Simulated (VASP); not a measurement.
Here is a VASP 6.6.1 calculation.

POSCAR

```
MgO
1.0
    0.0000000000      2.0313250000      2.0313250000
    2.0313250000      0.0000000000      2.0313250000
    2.0313250000      2.0313250000      0.0000000000
Mg O
1 1
Direct
    0.0000000000      0.0000000000      0.0000000000
    0.5250000000      0.5000000000      0.4850000000
```

Contents of INCAR.step1:

```
SYSTEM = MgO
PREC = Accurate ; ENCUT = 660
ISMEAR = 0 ; SIGMA = 0.01
LREAL = .FALSE. ; LASPH = .TRUE.
NELM = 120 ; NBANDS = 11
GGA = PE ; ALGO = Normal
EDIFF = 1E-5 ; LWAVE = .TRUE.
LCHARG = .FALSE. ; GGA_COMPAT = .FALSE.
```

Contents of INCAR.step2:

```
SYSTEM = MgO
PREC = Accurate ; ENCUT = 660
EDIFF = 1E-6 ; ISMEAR = 0
SIGMA = 0.01 ; LREAL = .FALSE.
LASPH = .TRUE. ; NELM = 120
ALGO = Normal ; ISIF = 2
LWAVE = .FALSE. ; LCHARG = .FALSE.
METAGGA = R2SCAN ; LMIXTAU = .TRUE.
NBANDS = 11 ; ISTART = 1
GGA_COMPAT = .FALSE.
```

The input KPOINTS:

```
regular mesh
0
G
  2 2 2
  0 0 0
```

Potentials or basis: VASP PAW PBE potentials, release 64 (Mg, O).

Command:

```bash
$ cat potpaw_PBE.64/Mg/POTCAR potpaw_PBE.64/O/POTCAR > POTCAR
$ cp INCAR.step1 INCAR
$ mpirun -np 1 vasp_std > vasp.out
$ cp INCAR.step2 INCAR
$ mpirun -np 1 vasp_std > vasp.out
```

Q: Estimate the pressure.

A: 26.4 GPa.

Q: Estimate the largest force.

A: 0.497 eV/Å.

Q: Estimate the band gap on the k mesh.

A: 6.54 eV, direct.

Stress tensor (GPa, compression positive):
```
26.23  0.06  0.15
 0.06 25.94 -0.10
 0.15 -0.10 27.15
```

Caveat: the k points lie up to 1.34 Å⁻¹ apart; the PAW data sets were made with another functional, which shifts forces and pressure a little. r2SCAN opens gaps a little over a GGA but as a rule still falls short of measured ones.

Timing: the r2SCAN single point behind this (2 atoms in its input) took 16 s of wall time on one MPI rank of Intel Xeon 6975P-C (Granite Rapids). The host was shared, so the time is rough.
